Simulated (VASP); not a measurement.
Input of a VASP 6.6.1 run:

The input INCAR:

```
SYSTEM = Zr2N
  PREC = Accurate
  ENCUT = 520
  EDIFF = 1E-7
  ISMEAR = 0
  SIGMA = 0.1
  LREAL = .FALSE.
  LASPH = .TRUE.
  NELM = 60
  ALGO = Normal
  ISIF = 2
  LWAVE = .FALSE.
  LCHARG = .TRUE.
  GGA = PE
  LELF = .TRUE.
  LVHAR = .TRUE.
  NBANDS = 38
```

Contents of KPOINTS:

```
Automatic mesh
0
G
  4 4 4
  0 0 0
```

File POSCAR:

```
Zr2N
1.0
    3.9319453600      0.0000000000      0.0000000000
    0.0000000000      3.9319453600      0.0000000000
    0.0000000000      0.0000000000      6.3665628200
Zr N
4 2
Direct
    0.0000000000      0.5000000000      0.8446882400
    0.5000000000      0.0000000000      0.3446882400
    0.0000000000      0.5000000000      0.1553117600
    0.5000000000      0.0000000000      0.6553117600
    0.5000000000      0.5000000000      0.0000000000
    0.5000000000      0.5000000000      0.5000000000
```

Potentials or basis: VASP PAW PBE potentials, release 64 (Zr_sv, N).

Command:

```console
$ cat potpaw_PBE.64/Zr_sv/POTCAR potpaw_PBE.64/N/POTCAR > POTCAR
$ mpirun -np 1 vasp_std > vasp.out
```

Predict the largest force.

12.757 eV/Å.

What does it give for the pressure?

31.3 GPa.

Forces in eV/Å, atoms in the order of the input:
```
Zr    0.000   0.000 -12.757
Zr    0.000   0.000 -12.757
Zr    0.000   0.000  12.757
Zr    0.000   0.000  12.757
N     0.000   0.000   0.000
N     0.000   0.000   0.000
```

Caveat: the k points lie up to 0.40 Å⁻¹ apart, too coarse for converged energies and pressures of a metal; atoms lie so close that the PAW spheres overlap strongly, which falsifies energies and pressures; forces of over 1 eV/Å act on the atoms, so gaps and moduli don't describe the material at rest.

Timing: the PBE single point behind this (6 atoms in its input) needed 36 s of wall time on one MPI rank of Intel Xeon 6975P-C (Granite Rapids). The host was shared with other jobs, which can slow a run.
